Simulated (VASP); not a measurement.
# Ge5F (F-43m) in VASP: a series of runs

Ge5F is run at these levels: PBE; tasks: single point, relaxation of cell and atoms.

Program: VASP 6.6.1. These are calculated values, not measurements. Logs are shortened: lines on timing, memory, paths and dates and some standing lists are left out, and cuts for length are marked.

## Step 1: The cell of the first run

The structure is cubic, space group F-43m (No. 216). Conventional cell: a = 7.516 Å, b = 7.516 Å, c = 7.516 Å, α = 90.00°, β = 90.00°, γ = 90.00°. Within 4.1 Å of Ge (site symmetry -43m) lie 12 Ge at 3.11 Å and 4 F at 3.25 Å. Within 3.5 Å of Ge (site symmetry 3m) lie 9 Ge at 2.64 to 3.11 Å and 3 F at 3.12 Å. Within 4.1 Å of F (site symmetry -43m) lie 16 Ge at 3.12 to 3.25 Å.

The cell was generated, and may not be a known phase.

## Step 2: Single point, PBE

INCAR

```
PREC = Accurate ; ENCUT = 520
EDIFF = 1E-6 ; ISMEAR = 0
SIGMA = 0.1 ; LREAL = F
LASPH = T ; NELM = 80
ALGO = Normal ; ISIF = 2
LWAVE = F ; LCHARG = F
GGA = PE ; NBANDS = 48
```

KPOINTS

```
regular mesh
0
Gamma
  4 4 4
```

POSCAR

```
Ge5F
1.0
    0.0000000000      3.7581508300      3.7581508300
    3.7581508300      0.0000000000      3.7581508300
    3.7581508300      3.7581508300      0.0000000000
Ge F
5 1
Direct
    0.7500000000      0.7500000000      0.7500000000
    0.3758891600      0.3758891600      0.8723325100
    0.3758891600      0.8723325100      0.3758891600
    0.3758891600      0.3758891600      0.3758891600
    0.8723325100      0.3758891600      0.3758891600
    0.0000000000      0.0000000000      0.0000000000
```

Potentials or basis: VASP PAW PBE potentials, release 64 (Ge_d, F).

Started as:

```
cat potpaw_PBE.64/Ge_d/POTCAR potpaw_PBE.64/F/POTCAR > POTCAR
mpirun -np 1 vasp_std > vasp.out
```

OUTCAR:

```text
PREC = Accurate
   ENCUT = 520
   EDIFF = 1E-6
   ISMEAR = 0
   LREAL = F
   LASPH = T
   NELM = 80
   ISIF = 2
   GGA = PE

 ion  position               nearest neighbor table
   1  0.750  0.750  0.750-
   2  0.376  0.376  0.872-   3 2.64   4 2.64   5 2.64   4 2.68   3 2.68   5 2.68
   3  0.376  0.872  0.376-   2 2.64   4 2.64   5 2.64   2 2.68   4 2.68   5 2.68
   4  0.376  0.376  0.376-   2 2.64   3 2.64   5 2.64   2 2.68   3 2.68   5 2.68
   5  0.872  0.376  0.376-   2 2.64   3 2.64   4 2.64   4 2.68   2 2.68   3 2.68
   6  0.000  0.000  0.000-

  LATTYP: Found a face centered cubic cell.
 ALAT       =     7.5163016600

  Lattice vectors:

 A1 = (   0.0000000000,   3.7581508300,   3.7581508300)
 A2 = (   3.7581508300,   0.0000000000,   3.7581508300)
 A3 = (   3.7581508300,   3.7581508300,   0.0000000000)

Analysis of symmetry for initial positions (statically):
=====================================================================
 Subroutine PRICEL returns:
 Original cell was already a primitive cell.

 Routine SETGRP: Setting up the symmetry group for a
 face centered cubic supercell.

 Subroutine GETGRP returns: Found 24 space group operations
 (whereof 24 operations were pure point group operations)
 out of a pool of 48 trial point group operations.

The static configuration has the point symmetry T_d .

Analysis of symmetry for dynamics (positions and initial velocities):
=====================================================================
 Subroutine PRICEL returns:
 Original cell was already a primitive cell.

 Routine SETGRP: Setting up the symmetry group for a
 face centered cubic supercell.

 Subroutine GETGRP returns: Found 24 space group operations
 (whereof 24 operations were pure point group operations)
 out of a pool of 48 trial point group operations.

The dynamic configuration has the point symmetry T_d .

 Subroutine INISYM returns: Found 24 space group operations
 (whereof 24 operations are pure point group operations),
 and found     1 'primitive' translations

----------------------------------------------------------------------------------------

                                     Primitive cell

  volume of cell :     106.1580

  direct lattice vectors                    reciprocal lattice vectors
     0.000000000  3.758150830  3.758150830    -0.133044155  0.133044155  0.133044155
     3.758150830  0.000000000  3.758150830     0.133044155 -0.133044155  0.133044155
     3.758150830  3.758150830  0.000000000     0.133044155  0.133044155 -0.133044155

  length of vectors
     5.314827873  5.314827873  5.314827873     0.230439235  0.230439235  0.230439235

  position of ions in fractional coordinates (direct lattice)
     0.750000000  0.750000000  0.750000000
     0.375889160  0.375889160  0.872332510
     0.375889160  0.872332510  0.375889160
     0.375889160  0.375889160  0.375889160
     0.872332510  0.375889160  0.375889160
     0.000000000  0.000000000  0.000000000

  ion indices of the primitive-cell ions
   primitive index   ion index
                 1           1
                 2           2
                 3           3
                 4           4
                 5           5
                 6           6

----------------------------------------------------------------------------------------

 KPOINTS: regular mesh

Automatic generation of k-mesh.
 Grid dimensions read from file:
 generate k-points for:    4    4    4

 Generating k-lattice:

  Cartesian coordinates                     Fractional coordinates (reciprocal lattice)
    -0.033261039  0.033261039  0.033261039     0.250000000  0.000000000  0.000000000
     0.033261039 -0.033261039  0.033261039     0.000000000  0.250000000  0.000000000
     0.033261039  0.033261039 -0.033261039     0.000000000  0.000000000  0.250000000

  Length of vectors
     0.057609809  0.057609809  0.057609809

  Shift w.r.t. Gamma in fractional coordinates (k-lattice)
     0.000000000  0.000000000  0.000000000

 Subroutine IBZKPT returns following result:
 ===========================================

 Found      8 irreducible k-points:

 Following reciprocal coordinates:
            Coordinates               Weight
  0.000000  0.000000  0.000000      1.000000
  0.250000  0.000000  0.000000      8.000000
  0.500000  0.000000  0.000000      4.000000
  0.250000  0.250000  0.000000      6.000000
  0.500000  0.250000  0.000000     24.000000
 -0.250000  0.250000  0.000000     12.000000
  0.500000  0.500000  0.000000      3.000000
 -0.250000  0.500000  0.250000      6.000000
   k-points           NKPTS =      8   k-points in BZ     NKDIM =      8   number of bands    NBANDS=     48
   number of dos      NEDOS =    301   number of ions     NIONS =      6
   total plane-waves  NPLWV =  64000
   dimension x,y,z NGX =    40 NGY =   40 NGZ =   40
   dimension x,y,z NGXF=    80 NGYF=   80 NGZF=   80
   ions per type =               5   1
   NGX,Y,Z   is equivalent  to a cutoff of  12.51, 12.51, 12.51 a.u.
   NGXF,Y,Z  is equivalent  to a cutoff of  25.02, 25.02, 25.02 a.u.
 SYSTEM =  unknown system
   PREC   = accura    normal or accurate (medium, high low for compatibility)
   ISTART =      0    job   : 0-new  1-cont  2-samecut
   ICHARG =      2    charge: 1-file 2-atom 10-const
   ISPIN  =      1    spin polarized calculation?
   LNONCOLLINEAR =      F non collinear calculations
   LSORBIT =      F    spin-orbit coupling
   LASPH  =      T    aspherical Exc in radial PAW
   ENCUT  =  520.0 eV  38.22 Ry    6.18 a.u.   9.88  9.88  9.88*2*pi/ulx,y,z
   NELM   =     80;   NELMIN=  2; NELMDL= -5     # of ELM steps
   EDIFF  = 0.1E-05   stopping-criterion for ELM
   LREAL  =      F    real-space projection
   EDIFFG = 0.1E-04   stopping-criterion for IOM
   NSW    =      0    number of steps for IOM
   IBRION =     -1    ionic relax: 0-MD 1-quasi-New 2-CG
   NFREE  =      0    steps in history (QN), initial steepest desc. (CG)
   ISIF   =      2    stress and relaxation
   ISYM   =      2    0-nonsym 1-usesym 2-fastsym
   POTIM  = 0.5000    time-step for ionic-motion
   TEBEG  =    0.0;   TEEND  =   0.0 temperature during run
   PSTRESS=    0.0 pullay stress
   NELECT =      77.0000    total number of electrons
   NUPDOWN=      -1.0000    fix difference up-down
   EMIN   =  10.00;   EMAX   =-10.00  energy-range for DOS
   EFERMI =   0.00;   METHOD = LEGACY
   ISMEAR =     0;   SIGMA  =   0.10  broadening in eV -4-tet -1-fermi 0-gaus
   EFERMI_NEDOS =   21; number of points for ismear=-14 and -15
   IALGO  =     38    algorithm
   IMIX   =      4    mixing-type and parameters
     AMIX     =   0.40;   BMIX     =  1.00
     AMIX_MAG =   1.60;   BMIX_MAG =  1.00
  volume/ion in A,a.u.               =      17.69       119.40
  Fermi-wavevector in a.u.,A,eV,Ry     =   1.470915  2.779626 29.437436  2.163591
  Thomas-Fermi vector in A             =   2.586114
   LORBIT       =      0    0 simple, 1 ext, 2 COOP (PROOUT), +10 PAW based schemes
   GGA     = PE    functional components
   LHFCALC =     F    Hartree Fock is set to
   AEXX    =    0.0000 exact exchange contribution
   IVDW    =     0    specifies the selected vdW correction
   LEPSILON=     F    determine dielectric tensor
   LRPA    =     F    only Hartree local field effects (RPA)
 non-spin polarized calculation
 Gauss-broadening in eV      SIGMA  =   0.10
  energy-cutoff  :      520.00
  volume of cell :      106.16
 maximum number of plane-waves:      2884
   NGX = 19   NGY = 19   NGZ = 19

 number of electron      77.0000074 magnetization

 Free energy of the ion-electron system (eV)
  ---------------------------------------------------
  ext. energy  EPLUGINS =         0.00000000
  ---------------------------------------------------
  free energy    TOTEN  =       -23.99167000 eV

  energy without entropy =      -23.97980260  energy(sigma->0) =      -23.98573630

 E-fermi :   5.8441     XC(G=0): -10.9643

 val. band max:        5.8180935726   @ k =   0.5000   0.5000   0.0000
 cond. band min:       5.9070883838   @ k =  -0.2500   0.5000   0.2500
 fundamental gap:      0.0889948112
 Fermi energy:         5.8441002094

 k-point     1 :       0.0000    0.0000    0.0000
  band No.  band energies     occupation
      1     -19.4225      2.00000
      2     -19.4225      2.00000
      3     -19.4204      2.00000
      4     -19.4204      2.00000
      5     -19.4204      2.00000
      6     -19.2864      2.00000
[... 40 lines left out ...]
     47      13.3239      0.00000
     48      14.8740      0.00000

 k-point     2 :       0.2500    0.0000    0.0000
  band No.  band energies     occupation
      1     -19.4229      2.00000
      2     -19.4229      2.00000
      3     -19.4208      2.00000
      4     -19.4205      2.00000
      5     -19.4205      2.00000
      6     -19.2599      2.00000
[... 40 lines left out ...]
     47      13.4660      0.00000
     48      14.0685      0.00000

 k-point     3 :       0.5000    0.0000    0.0000
  band No.  band energies     occupation
      1     -19.4233      2.00000
      2     -19.4233      2.00000
      3     -19.4211      2.00000
      4     -19.4205      2.00000
      5     -19.4205      2.00000
      6     -19.2373      2.00000
[... 40 lines left out ...]
     47      12.4485      0.00000
     48      13.6221      0.00000

 k-point     4 :       0.2500    0.2500    0.0000
  band No.  band energies     occupation
      1     -19.4231      2.00000
      2     -19.4230      2.00000
      3     -19.4209      2.00000
      4     -19.4209      2.00000
      5     -19.4201      2.00000
      6     -19.2471      2.00000
[... 40 lines left out ...]
     47      12.0459      0.00000
     48      14.2854      0.00000

 k-point     5 :       0.5000    0.2500    0.0000
  band No.  band energies     occupation
      1     -19.4236      2.00000
      2     -19.4234      2.00000
      3     -19.4214      2.00000
      4     -19.4210      2.00000
      5     -19.4199      2.00000
      6     -19.2130      2.00000
[... 40 lines left out ...]
     47      11.1569      0.00000
     48      12.1892      0.00000

 k-point     6 :      -0.2500    0.2500    0.0000
  band No.  band energies     occupation
      1     -19.4235      2.00000
      2     -19.4232      2.00000
      3     -19.4214      2.00000
      4     -19.4206      2.00000
      5     -19.4202      2.00000
      6     -19.2253      2.00000
[... 40 lines left out ...]
     47      11.5779      0.00000
     48      12.2142      0.00000

 k-point     7 :       0.5000    0.5000    0.0000
  band No.  band energies     occupation
      1     -19.4237      2.00000
      2     -19.4234      2.00000
      3     -19.4214      2.00000
      4     -19.4214      2.00000
      5     -19.4199      2.00000
      6     -19.1989      2.00000
[... 40 lines left out ...]
     47      10.1839      0.00000
     48      14.1301      0.00000

 k-point     8 :      -0.2500    0.5000    0.2500
  band No.  band energies     occupation
      1     -19.4237      2.00000
      2     -19.4234      2.00000
      3     -19.4216      2.00000
      4     -19.4213      2.00000
      5     -19.4197      2.00000
      6     -19.1715      2.00000
[... 40 lines left out ...]
     47      11.2132      0.00000
     48      11.5893      0.00000

------------------------ aborting loop because EDIFF is reached ----------------------------------------

  FORCE on cell =-STRESS in cart. coord.  units (eV):
  Direction    XX          YY          ZZ          XY          YZ          ZX
  --------------------------------------------------------------------------------------
  -------------------------------------------------------------------------------------
  Total        3.3125557      3.3125557      3.3125557      0.0000000     -0.0000000     -0.0000000
  in kB       49.9943767     49.9943767     49.9943767      0.0000000     -0.0000000     -0.0000000
  external PRESSURE =      49.9943767 kB  Pullay stress =       0.0000000 kB

 VOLUME and BASIS-vectors are now :
 -----------------------------------------------------------------------------
  energy-cutoff  :      520.00
  volume of cell :      106.16
      direct lattice vectors                 reciprocal lattice vectors
     0.000000000  3.758150830  3.758150830    -0.133044155  0.133044155  0.133044155
     3.758150830  0.000000000  3.758150830     0.133044155 -0.133044155  0.133044155
     3.758150830  3.758150830  0.000000000     0.133044155  0.133044155 -0.133044155

 POSITION                                       TOTAL-FORCE (eV/Angst)
 -----------------------------------------------------------------------------------
      5.63723      5.63723      5.63723        -0.000000     -0.000000     -0.000000
      4.69101      4.69101      2.82530         0.282402      0.282402     -0.282402
      4.69101      2.82530      4.69101         0.282402     -0.282402      0.282402
      2.82530      2.82530      2.82530        -0.282402     -0.282402     -0.282402
      2.82530      4.69101      4.69101        -0.282402      0.282402      0.282402
      0.00000      0.00000      0.00000        -0.000000     -0.000000     -0.000000
 -----------------------------------------------------------------------------------
    total drift:                                0.000039      0.000039      0.000039

  FREE ENERGIE OF THE ION-ELECTRON SYSTEM (eV)
  ---------------------------------------------------
  free  energy   TOTEN  =       -23.9916700014 eV

  energy  without entropy=      -23.9798025955  energy(sigma->0) =      -23.98573630
```

It took 31 s on 1 thread of Intel Xeon 6975P-C (Granite Rapids), shared host; peak memory 0.23 GiB.

Results:

```yaml
Free_energy: -23.9917 eV
Pressure: 5.0 GPa
Largest_force: 0.489 eV/Å
Band_gap_on_the_k_mesh: zero (an odd number of electrons rules out a gap without spin polarisation)
```

Forces on the atoms (eV/Å):
```
Ge   0.000  0.000  0.000
Ge   0.282  0.282 -0.282
Ge   0.282 -0.282  0.282
Ge  -0.282 -0.282 -0.282
Ge  -0.282  0.282  0.282
F    0.000  0.000  0.000
```

Caveat: the k points lie up to 0.36 Å⁻¹ apart, too coarse for converged energies and pressures of a metal; an odd number of electrons without spin polarisation forces a metal; a magnetic or distorted state may lie lower.

## Step 3: Single point, PBE

This run uses another cell than the first one, of 18.95 Å³/atom.

INCAR

```
  PREC = Accurate
  ENCUT = 520
  EDIFF = 1E-6
  ISMEAR = 0
  SIGMA = 0.1
  LREAL = False
  LASPH = True
  NELM = 80
  ALGO = Normal
  ISIF = 2
  LWAVE = False
  LCHARG = True
  GGA = PE
  LELF = True
  LVHAR = True
  NBANDS = 48
```

KPOINTS

```
Automatic mesh
0
Gamma
  4 4 4
```

POSCAR

```
Ge5F
1.0
    0.0000000000      3.8452383578      3.8452383578
    3.8452383578      0.0000000000      3.8452383578
    3.8452383578      3.8452383578      0.0000000000
Ge F
5 1
Direct
    0.7500000000      0.7500000000      0.7500000000
    0.3745492478      0.3745492478      0.8763522567
    0.3745492478      0.8763522567      0.3745492478
    0.3745492478      0.3745492478      0.3745492478
    0.8763522567      0.3745492478      0.3745492478
    0.0000000000      0.0000000000      0.0000000000
```

Potentials or basis: VASP PAW PBE potentials, release 64 (Ge_d, F).

Started as:

```
cat potpaw_PBE.64/Ge_d/POTCAR potpaw_PBE.64/F/POTCAR > POTCAR
mpirun -np 1 vasp_std > vasp.out
```

Wall time 32 s (1 thread of Intel Xeon 6975P-C (Granite Rapids), shared host); peak memory 0.24 GiB.

The run converged. Its results:

- Free energy: -24.1250 eV
- Pressure: 0.0 GPa
- Band gap on the k mesh: zero (an odd number of electrons rules out a gap without spin polarisation)

Forces in eV/Å, atoms in the order of the input:
```
Ge   0.000  0.000  0.000
Ge   0.002  0.002 -0.002
Ge   0.002 -0.002  0.002
Ge  -0.002 -0.002 -0.002
Ge  -0.002  0.002  0.002
F    0.000  0.000  0.000
```

Levels at points of the mesh, in eV from the Fermi level:
```tsv
k point	band 34	band 35	band 36	band 37	band 38	band 39	band 40	band 41	band 42	band 43
(0.00, 0.00, 0.00)	-3.96	-3.96	-2.47	-2.47	-2.47	-1.13	-1.13	1.70	1.70	1.70
(0.50, 0.00, 0.00)	-3.67	-2.36	-1.85	-1.85	0.35	0.35	0.51	1.67	1.67	2.22
(0.50, 0.50, 0.00)	-2.39	-2.39	-1.33	-0.04	-0.04	1.16	1.26	1.26	1.33	1.65
```

Caveat: an odd number of electrons without spin polarisation forces a metal; a magnetic or distorted state may lie lower.

## Step 4: Single point, PBE

This run uses another cell than the first one, of 18.99 Å³/atom.

INCAR

```
SYSTEM = Ge5F
PREC     = Accurate       ! precision mode
ENCUT    = 520            ! plane-wave cutoff, eV
EDIFF    = 1E-6           ! SCF threshold, eV
ISMEAR   = 0              ! smearing method
SIGMA    = 0.1            ! smearing width, eV
LREAL    = .False.        ! projectors in reciprocal space
LASPH    = .True.         ! aspherical terms in the spheres
NELM     = 100            ! most SCF steps
ALGO     = Normal         ! electronic algorithm
ISIF     = 2              ! what is computed and relaxed
LWAVE    = .False.        ! write WAVECAR
LCHARG   = .False.        ! write CHGCAR
GGA      = PE             ! functional
NBANDS   = 48             ! bands
```

KPOINTS

```
Automatic mesh
0
Gamma
  8 8 8
  0 0 0
```

POSCAR

```
Ge5F
1.0
    0.0000000000      3.8479639463      3.8479639463
    3.8479639463      0.0000000000      3.8479639463
    3.8479639463      3.8479639463      0.0000000000
Ge F
5 1
Direct
    0.2500000000      0.2500000000      0.2500000000
    0.6255412416      0.6255412416      0.6255412416
    0.1233762753      0.6255412416      0.6255412416
    0.6255412416      0.1233762753      0.6255412416
    0.6255412416      0.6255412416      0.1233762753
    0.0000000000      0.0000000000      0.0000000000
```

Started as:

```
cat potpaw_PBE.64/Ge_d/POTCAR potpaw_PBE.64/F/POTCAR > POTCAR
mpirun -np 1 vasp_std > vasp.out
```

It took 94 s on 1 thread of Intel Xeon 6975P-C (Granite Rapids), shared host; peak memory 0.29 GiB.

Results (log left out):

```yaml
Free_energy: -23.9361 eV
Pressure: -0.1 GPa
Largest_force: 0.004 eV/Å
Band_gap_on_the_k_mesh: zero (an odd number of electrons rules out a gap without spin polarisation)
```

Forces on the atoms (eV/Å):
```
Ge   0.000  0.000  0.000
Ge  -0.002 -0.002 -0.002
Ge  -0.002  0.002  0.002
Ge   0.002 -0.002  0.002
Ge   0.002  0.002 -0.002
F    0.000  0.000  0.000
```

Levels at points of the mesh, in eV from the Fermi level:
```csv
k point,band 34,band 35,band 36,band 37,band 38,band 39,band 40,band 41,band 42,band 43
"(0.00, 0.00, 0.00)",-3.89,-3.89,-2.50,-2.50,-2.50,-1.03,-1.03,1.78,1.78,1.78
"(0.50, 0.00, 0.00)",-3.56,-2.43,-1.87,-1.87,0.45,0.45,0.62,1.75,1.75,2.31
"(0.50, 0.50, 0.00)",-2.46,-2.45,-1.24,0.06,0.06,1.25,1.35,1.35,1.44,1.74
```

Caveat: an odd number of electrons without spin polarisation forces a metal; a magnetic or distorted state may lie lower.

(Part 1 of 2 ends here.)

The gap in the log of VASP goes by the Fermi energy; the results here count the filled bands.